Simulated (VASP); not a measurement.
# Si14C13 (a cell with a defect) in VASP: a series of runs

Runs on Si14C13 (a cell with a defect). Level: PBE. Tasks: relaxation of the atoms, single point.

Program: VASP 6.6.1. These are calculated values, not measurements. Logs are shortened: lines on timing, memory, paths and dates and some standing lists are left out, and cuts for length are marked.

## Step 1: The cell of the first run

The cell holds a defect, 54 atoms: a = 9.245 Å, b = 9.245 Å, c = 9.245 Å, α = 60.00°, β = 60.00°, γ = 60.00°.

## Step 2: Relaxation of the atoms, PBE

INCAR reads:

```
SYSTEM = Si14C13
PREC = Accurate
ENCUT = 520
EDIFF = 1E-7
ISMEAR = -1
SIGMA = 0.01
LREAL = Auto
LASPH = .True.
NELM = 60
ALGO = Normal
ISIF = 2
LWAVE = .False.
LCHARG = .False.
GGA = PE
IBRION = 2
NSW = 60
EDIFFG = -0.03
LUSENCCL = .False.
```

KPOINTS reads:

```
regular mesh
0
Gamma
  3 3 3
  0 0 0
```

POSCAR reads:

```
Si14C13
1.0
    0.0000000000      6.5370000000      6.5370000000
    6.5370000000      0.0000000000      6.5370000000
    6.5370000000      6.5370000000      0.0000000000
Si C
28 26
Direct
    0.0000000000      0.0000000000      0.0000000000
    0.0000000000      0.0000000000      0.3333333333
    0.0000000000      0.0000000000      0.6666666667
    0.0000000000      0.3333333333      0.0000000000
    0.0000000000      0.3333333333      0.3333333333
    0.0000000000      0.3333333333      0.6666666667
    0.0000000000      0.6666666667      0.0000000000
    0.0000000000      0.6666666667      0.3333333333
    0.0000000000      0.6666666667      0.6666666667
    0.3333333333      0.0000000000      0.0000000000
    0.3333333333      0.0000000000      0.3333333333
    0.3333333333      0.0000000000      0.6666666667
    0.3333333333      0.3333333333      0.0000000000
    0.3333333333      0.3333333333      0.3333333333
    0.3333333333      0.3333333333      0.6666666667
    0.3333333333      0.6666666667      0.0000000000
    0.3333333333      0.6666666667      0.3333333333
    0.3333333333      0.6666666667      0.6666666667
    0.6666666667      0.0000000000      0.0000000000
    0.6666666667      0.0000000000      0.3333333333
    0.6666666667      0.0000000000      0.6666666667
    0.6666666667      0.3333333333      0.0000000000
    0.6666666667      0.3333333333      0.3333333333
    0.6666666667      0.3333333333      0.6666666667
    0.6666666667      0.6666666667      0.0000000000
    0.6666666667      0.6666666667      0.3333333333
    0.6666666667      0.6666666667      0.6666666667
    0.0833333333      0.0833333333      0.0833333333
    0.0833333333      0.0833333333      0.4166666667
    0.0833333333      0.0833333333      0.7500000000
    0.0833333333      0.4166666667      0.0833333333
    0.0833333333      0.4166666667      0.4166666667
    0.0833333333      0.4166666667      0.7500000000
    0.0833333333      0.7500000000      0.0833333333
    0.0833333333      0.7500000000      0.4166666667
    0.0833333333      0.7500000000      0.7500000000
    0.4166666667      0.0833333333      0.0833333333
    0.4166666667      0.0833333333      0.4166666667
    0.4166666667      0.0833333333      0.7500000000
    0.4166666667      0.4166666667      0.0833333333
    0.4166666667      0.4166666667      0.4166666667
    0.4166666667      0.4166666667      0.7500000000
    0.4166666667      0.7500000000      0.0833333333
    0.4166666667      0.7500000000      0.4166666667
    0.4166666667      0.7500000000      0.7500000000
    0.7500000000      0.0833333333      0.0833333333
    0.7500000000      0.0833333333      0.4166666667
    0.7500000000      0.0833333333      0.7500000000
    0.7500000000      0.4166666667      0.0833333333
    0.7500000000      0.4166666667      0.4166666667
    0.7500000000      0.4166666667      0.7500000000
    0.7500000000      0.7500000000      0.0833333333
    0.7500000000      0.7500000000      0.4166666667
    0.7500000000      0.7500000000      0.7500000000
```

Potentials or basis: VASP PAW PBE potentials, release 64 (Si, C).

Run with:

```
cat potpaw_PBE.64/Si/POTCAR potpaw_PBE.64/C/POTCAR > POTCAR
mpirun -np 1 vasp_std > vasp.out
```

OUTCAR:

```text
SYSTEM = Si14C13
   PREC = Accurate
   ENCUT = 520
   EDIFF = 1E-7
   ISMEAR = -1
   LREAL = Auto
   LASPH = .True.
   NELM = 60
   ISIF = 2
   GGA = PE
   IBRION = 2
   NSW = 60
   EDIFFG = -0.03

 ion  position               nearest neighbor table
   1  0.000  0.000  0.000-  28 1.89  30 1.89  34 1.89  46 1.89   7 3.08   8 3.08  10 3.08  12 3.08
                            16 3.08  19 3.08  20 3.08  22 3.08   2 3.08   3 3.08   4 3.08   6 3.08
   2  0.000  0.000  0.333-  28 1.89  29 1.89  35 1.89  47 1.89  10 3.08  11 3.08  17 3.08  20 3.08
                            23 3.08   1 3.08   4 3.08   5 3.08   8 3.08  21 3.08   9 3.08   3 3.08
   3  0.000  0.000  0.667-  30 1.89  29 1.89  36 1.89  48 1.89  12 3.08  18 3.08  19 3.08  21 3.08
                            24 3.08   1 3.08   6 3.08   7 3.08   9 3.08  11 3.08   5 3.08   2 3.08
   4  0.000  0.333  0.000-  28 1.89  31 1.89  33 1.89  49 1.89  10 3.08  13 3.08  15 3.08  22 3.08
                            23 3.08   1 3.08   2 3.08   5 3.08   6 3.08   9 3.08  25 3.08   7 3.08
   5  0.000  0.333  0.333-  29 1.89  31 1.89  50 1.89  32 1.89  14 3.08  23 3.08   2 3.08   4 3.08
                            11 3.08  13 3.08   3 3.08   7 3.08  24 3.08  26 3.08   6 3.08   8 3.08
   6  0.000  0.333  0.667-  30 1.89  32 1.89  33 1.89  51 1.89  15 3.08  22 3.08  24 3.08   1 3.08
                             3 3.08   4 3.08  12 3.08  14 3.08  27 3.08   8 3.08   9 3.08   5 3.08
   7  0.000  0.667  0.000-  34 1.89  31 1.89  36 1.89  52 1.89  16 3.08  18 3.08  19 3.08  25 3.08
                            26 3.08   1 3.08   3 3.08   8 3.08   9 3.08  13 3.08   5 3.08   4 3.08
   8  0.000  0.667  0.333-  32 1.89  34 1.89  35 1.89  53 1.89  17 3.08  20 3.08  26 3.08   1 3.08
                             2 3.08   7 3.08  16 3.08  14 3.08  27 3.08   5 3.08   9 3.08   6 3.08
   9  0.000  0.667  0.667-  36 1.89  35 1.89  33 1.89  54 1.89  25 3.08  27 3.08   3 3.08   7 3.08
[... 62 lines left out ...]
  53  0.750  0.750  0.417-   8 1.89  20 1.89  26 1.89  27 1.89
  54  0.750  0.750  0.750-  27 1.89  21 1.89  25 1.89   9 1.89

  LATTYP: Found a face centered cubic cell.
 ALAT       =    13.0740000000

  Lattice vectors:

 A1 = (   0.0000000000,   6.5370000000,   6.5370000000)
 A2 = (   6.5370000000,   0.0000000000,   6.5370000000)
 A3 = (   6.5370000000,   6.5370000000,   0.0000000000)

Analysis of symmetry for initial positions (statically):
=====================================================================
 Subroutine PRICEL returns:
 Original cell was already a primitive cell.

 Routine SETGRP: Setting up the symmetry group for a
 face centered cubic supercell.

 Subroutine GETGRP returns: Found 24 space group operations
 (whereof  6 operations were pure point group operations)
 out of a pool of 48 trial point group operations.

The static configuration has the point symmetry C_3v.
 The point group associated with its full space group is T_d .

Analysis of symmetry for dynamics (positions and initial velocities):
=====================================================================
 Subroutine PRICEL returns:
 Original cell was already a primitive cell.

 Routine SETGRP: Setting up the symmetry group for a
 face centered cubic supercell.

 Subroutine GETGRP returns: Found 24 space group operations
 (whereof  6 operations were pure point group operations)
 out of a pool of 48 trial point group operations.

The dynamic configuration has the point symmetry C_3v.
 The point group associated with its full space group is T_d .

 Subroutine INISYM returns: Found 24 space group operations
 (whereof  6 operations are pure point group operations),
 and found     1 'primitive' translations

----------------------------------------------------------------------------------------

                                     Primitive cell

  volume of cell :     558.6830

  direct lattice vectors                    reciprocal lattice vectors
     0.000000000  6.537000000  6.537000000    -0.076487685  0.076487685  0.076487685
[... 41 lines left out ...]
   ISYM   =      2    0-nonsym 1-usesym 2-fastsym
   POTIM  = 0.5000    time-step for ionic-motion
   TEBEG  =    0.0;   TEEND  =   0.0 temperature during run
   PSTRESS=    0.0 pullay stress
   NELECT =     216.0000    total number of electrons
   NUPDOWN=      -1.0000    fix difference up-down
   EMIN   =  10.00;   EMAX   =-10.00  energy-range for DOS
   EFERMI =   0.00;   METHOD = LEGACY
   ISMEAR =    -1;   SIGMA  =   0.01  broadening in eV -4-tet -1-fermi 0-gaus
   EFERMI_NEDOS =   21; number of points for ismear=-14 and -15
   IALGO  =     38    algorithm
   IMIX   =      4    mixing-type and parameters
     AMIX     =   0.40;   BMIX     =  1.00
     AMIX_MAG =   1.60;   BMIX_MAG =  1.00
  volume/ion in A,a.u.               =      10.35        69.82
  Fermi-wavevector in a.u.,A,eV,Ry     =   1.192626  2.253736 19.352338  1.422357
  Thomas-Fermi vector in A             =   2.328660
   LORBIT       =      0    0 simple, 1 ext, 2 COOP (PROOUT), +10 PAW based schemes
   GGA     = PE    functional components
   LHFCALC =     F    Hartree Fock is set to
   AEXX    =    0.0000 exact exchange contribution
   IVDW    =     0    specifies the selected vdW correction
   LEPSILON=     F    determine dielectric tensor
   LRPA    =     F    only Hartree local field effects (RPA)
 conjugate gradient relaxation of ions
 non-spin polarized calculation
  energy-cutoff  :      520.00
  volume of cell :      558.68
 maximum number of plane-waves:     15070
 NGX is ok and might be reduce to    70

--------------------------------------- Ionic step        1  -------------------------------------------

 number of electron     216.0000000 magnetization

 Free energy of the ion-electron system (eV)
  ---------------------------------------------------
  ext. energy  EPLUGINS =         0.00000000
  ---------------------------------------------------
  free energy    TOTEN  =      -393.56989805 eV

  energy without entropy =     -393.56989805  energy(sigma->0) =     -393.56989805

------------------------ aborting loop because EDIFF is reached ----------------------------------------

  FORCE on cell =-STRESS in cart. coord.  units (eV):
  Direction    XX          YY          ZZ          XY          YZ          ZX
  --------------------------------------------------------------------------------------
  -------------------------------------------------------------------------------------
  Total       41.9597368     41.9597368     41.9597368     -0.0000000      0.0000000     -0.0000000
  in kB      120.3311000    120.3311000    120.3311000     -0.0000000      0.0000000     -0.0000000
  external PRESSURE =     120.3311000 kB  Pullay stress =       0.0000000 kB
[... 691 lines left out ...]
--------------------------------------- Ionic step        9  -------------------------------------------

 number of electron     216.0000000 magnetization

 Free energy of the ion-electron system (eV)
  ---------------------------------------------------
  ext. energy  EPLUGINS =         0.00000000
  ---------------------------------------------------
  free energy    TOTEN  =      -398.18068484 eV

  energy without entropy =     -398.18068484  energy(sigma->0) =     -398.18068484

 E-fermi :   9.1925     XC(G=0): -11.3939

 val. band max:        8.9572292306   @ k =   0.0000   0.0000   0.0000
 cond. band min:       9.7273418319   @ k =   0.3333   0.3333   0.0000
 fundamental gap:      0.7701126012
 Fermi energy:         9.1924621405

 k-point     1 :       0.0000    0.0000    0.0000
  band No.  band energies     occupation
      1      -7.1965      2.00000
      2      -5.2539      2.00000
      3      -5.2539      2.00000
      4      -5.2539      2.00000
      5      -5.1601      2.00000
      6      -5.1082      2.00000
[... 481 lines left out ...]
    119      13.2364      0.00000
    120      13.2631      0.00000
 [bands above 120 left out]

------------------------ aborting loop because EDIFF is reached ----------------------------------------

  FORCE on cell =-STRESS in cart. coord.  units (eV):
  Direction    XX          YY          ZZ          XY          YZ          ZX
  --------------------------------------------------------------------------------------
  -------------------------------------------------------------------------------------
  Total       33.3095664     33.3095664     33.3095664     -0.0000000     -0.0000000     -0.0000000
  in kB       95.5243543     95.5243543     95.5243543     -0.0000000     -0.0000000     -0.0000000
  external PRESSURE =      95.5243543 kB  Pullay stress =       0.0000000 kB
[... 69 lines left out ...]
  FREE ENERGIE OF THE ION-ELECTRON SYSTEM (eV)
  ---------------------------------------------------
  free  energy   TOTEN  =      -398.1806848429 eV

  energy  without entropy=     -398.1806848429  energy(sigma->0) =     -398.18068484

 reached required accuracy - stopping structural energy minimisation
```

Run time: 11 min. Hardware: 1 × NVIDIA H100 80GB with 1 thread of AMD EPYC 7R13 (Zen 3), shared host; peak memory 1.7 GiB.

What came out:

| Property | Result |
| --- | --- |
| Free energy | -398.1807 eV |
| Energy gained by relaxing | 85.4 meV/atom |
| Ionic steps | 9 |
| Pressure after relaxing | 9.6 GPa |
| Largest force after relaxing | 0.014 eV/Å |
| Band gap on the k mesh | 0.77 eV |

Forces on the atoms (eV/Å):
```
Si  -0.001 -0.001 -0.001
Si   0.001  0.001 -0.001
Si   0.000  0.000 -0.005
Si   0.001 -0.001  0.001
Si  -0.003  0.003  0.003
Si  -0.003  0.003  0.003
Si   0.000 -0.005  0.000
Si  -0.003  0.003  0.003
Si   0.005  0.000  0.000
Si  -0.001  0.001  0.001
Si   0.003 -0.003  0.003
Si   0.003 -0.003  0.003
Si   0.003  0.003 -0.003
Si   0.000  0.000  0.000
Si  -0.003 -0.003 -0.003
Si   0.003  0.003 -0.003
Si  -0.003 -0.003 -0.003
Si   0.007 -0.007 -0.007
Si  -0.005  0.000  0.000
Si   0.003 -0.003  0.003
Si   0.000  0.005  0.000
Si   0.003  0.003 -0.003
Si  -0.003 -0.003 -0.003
Si  -0.007  0.007 -0.007
Si   0.000  0.000  0.005
Si  -0.007 -0.007  0.007
Si   0.007  0.007  0.007
Si   0.000  0.000  0.000
C   -0.001 -0.001 -0.009
C    0.001  0.001 -0.009
C   -0.001 -0.009 -0.001
C   -0.008  0.008  0.008
C    0.009  0.001 -0.001
C    0.001 -0.009  0.001
C    0.009 -0.001  0.001
C   -0.004  0.004  0.004
C   -0.009 -0.001 -0.001
C    0.008 -0.008  0.008
C    0.001  0.009 -0.001
C    0.008  0.008 -0.008
C   -0.008 -0.008 -0.008
C    0.000  0.000  0.008
C    0.001 -0.001  0.009
C    0.000  0.008  0.000
C   -0.008  0.000  0.000
C   -0.009  0.001  0.001
C   -0.001  0.009  0.001
C    0.004 -0.004  0.004
C   -0.001  0.001  0.009
C    0.008  0.000  0.000
C    0.000 -0.008  0.000
C    0.004  0.004 -0.004
C    0.000  0.000 -0.008
C   -0.004 -0.004 -0.004
```

The path:
| step | energy change (eV) | largest force (eV/Å) | pressure (GPa) |
| --- | --- | --- | --- |
| 1 | 0.0000 | 10.4651 | 12.03 |
| 2 | -0.9127 | 4.7657 | 8.96 |
| 3 | -4.2715 | 1.2881 | 9.69 |
| 4 | -4.5047 | 0.7189 | 9.64 |
| 5 | -4.5865 | 0.2813 | 9.58 |
| 6 | -4.6097 | 0.0727 | 9.55 |
| 7 | -4.6101 | 0.0627 | 9.55 |
| 8 | -4.6107 | 0.0303 | 9.55 |
| 9 | -4.6108 | 0.0137 | 9.55 |

Final structure:
```
Si C
1.0
     0.00000    6.53700    6.53700
     6.53700    0.00000    6.53700
     6.53700    6.53700    0.00000
Si C
28 26
Direct
  0.98937 0.98937 0.98937
  0.98937 0.98937 0.36522
  0.00037 0.00037 0.66630
  0.98937 0.36522 0.98937
  0.99983 0.33357 0.33357
  0.99983 0.33357 0.66637
  0.00037 0.66630 0.00037
  0.99983 0.66637 0.33357
  0.00037 0.66630 0.66630
  0.36522 0.98937 0.98937
  0.33357 0.99983 0.33357
  0.33357 0.99983 0.66637
  0.33357 0.33357 0.99983
  0.33333 0.33333 0.33333
  0.33357 0.33357 0.66637
  0.33357 0.66637 0.99983
  0.33357 0.66637 0.33357
  0.33315 0.66673 0.66673
  0.66630 0.00037 0.00037
  0.66637 0.99983 0.33357
  0.66630 0.00037 0.66630
  0.66637 0.33357 0.99983
  0.66637 0.33357 0.33357
  0.66673 0.33315 0.66673
  0.66630 0.66630 0.00037
  0.66673 0.66673 0.33315
  0.66673 0.66673 0.66673
  0.08333 0.08333 0.08333
  0.08380 0.08380 0.42168
  0.08380 0.08380 0.74404
  0.08380 0.42168 0.08380
  0.08339 0.41665 0.41665
  0.08380 0.42168 0.74404
  0.08380 0.74404 0.08380
  0.08380 0.74404 0.42168
  0.08294 0.75013 0.75013
  0.42168 0.08380 0.08380
  0.41665 0.08339 0.41665
  0.42168 0.08380 0.74404
  0.41665 0.41665 0.08339
  0.41665 0.41665 0.41665
  0.41661 0.41661 0.75006
  0.42168 0.74404 0.08380
  0.41661 0.75006 0.41661
  0.41661 0.75006 0.75006
  0.74404 0.08380 0.08380
  0.74404 0.08380 0.42168
  0.75013 0.08294 0.75013
  0.74404 0.42168 0.08380
  0.75006 0.41661 0.41661
  0.75006 0.41661 0.75006
  0.75013 0.75013 0.08294
  0.75006 0.75006 0.41661
  0.75013 0.75013 0.75013
```

Levels at points of the mesh, in eV from the valence-band top:
```csv
k point,band 105,band 106,band 107,band 108,band 109,band 110,band 111,band 112
"(0.00, 0.00, 0.00)",-0.99,0.00,0.00,0.00,1.75,1.75,1.75,1.85
```

(Continued in part 2 of 2.)
